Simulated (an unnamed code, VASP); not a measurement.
# One calculation of Mo, two programs

```xyz
1
Lattice="0.0000 1.9827 1.9827 1.9827 0.0000 1.9827 1.9827 1.9827 0.0000" Properties=species:S:1:pos:R:3 pbc="T T T"
Mo    0.0000    0.0000    0.0000
```

Alike in both runs: task relaxation of cell and atoms; functional LDA; k mesh 14 × 14 × 14; occupations fermi-dirac, width 0.1 eV; no spin polarisation.

|  | VASP | unnamed code |
| --- | --- | --- |
| version | VASP 6.6.1 | unnamed code |
| potentials or method | VASP PAW LDA potentials, release 64 (Mo_sv), cutoff 600 eV | plane waves (420 eV) with PAW, scalar-relativistic |
| valence electrons in the cell | 14 | 14 |

```tsv
	VASP	unnamed code	unnamed code less VASP
relaxed volume (Å³/atom)	15.31	15.24	-0.067
relaxed cell length with the largest relative difference (Å)	2.787	2.783	-0.0040
```

LDA's correlation is that of Perdew and Zunger in VASP and of Perdew and Wang (1992) in the unnamed code.

How long it took:

- unnamed code: 3.1 s of wall time on 2 threads of an Arm Neoverse V1.

Each time is that of a single run on a shared host, so it is rough. The unnamed code's time covers its whole relaxation, of 5 steps. The unnamed code was a development build.
